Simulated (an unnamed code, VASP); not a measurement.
**PtF2: VASP beside the unnamed code**

```
CELL_PARAMETERS angstrom
2.77243 0.00000 0.00000
-1.38622 2.40100 0.00000
0.00000 0.00000 7.06916
ATOMIC_POSITIONS crystal
Pt 0.00000 0.00000 0.00000
F 0.00000 0.00000 0.73264
F 0.00000 0.00000 0.26736
```

Change from the starting cell: the structure that the rattled cell fell into.

Alike in both runs: task single point; functional PBE; k mesh 6 × 6 × 4; occupations gaussian, width 0.1 eV; no spin polarisation.

|  | VASP | unnamed code |
| --- | --- | --- |
| version | VASP 6.6.1 | unnamed code |
| potentials or method | VASP PAW PBE potentials, release 64 (Pt, F) | scalar-relativistic, plane waves, PAW |
| plane-wave cutoff (eV) | 600 | 420 |
| valence electrons in the cell | 24 | 32 |

```tsv
	VASP	unnamed code	unnamed code less VASP
gap on the k mesh at the Fermi level (eV)	none	none	-
pressure (GPa)	0.6	0.1	-0.43
traceless stress, the component that is largest in VASP (GPa)	2.02	0.23	-1.796
rms of the force components (eV/Å)	0.110	0.014	-0.0955
```

Atom by atom the forces differ by 0.096 eV/Å (rms over components). A gap of «none» marks a metal or a gap that the smearing closes. The functional is the same, so the differences come from potentials, cutoffs and numerics. VASP's potentials hold 24 valence electrons a cell and the unnamed code's 32, so a difference there can come from the potentials and not from the codes.

The k mesh is coarse, so the values compare programs but aren't converged. Neither program's run includes spin-orbit coupling.

Cost of the runs:

- unnamed code: 1.3 s of wall time on 1 thread of an Intel Xeon Platinum 8259CL (Skylake/Cascade Lake), started by `dft run input.yaml --threads 1 --pin off --max-ram 2560MiB --backend cpu --events-out ev --progress --plain --runs-dir out`.

Each time is that of a single run on a shared host, so it is rough. A run may also have computed things that aren't shown. The unnamed code was a development build.
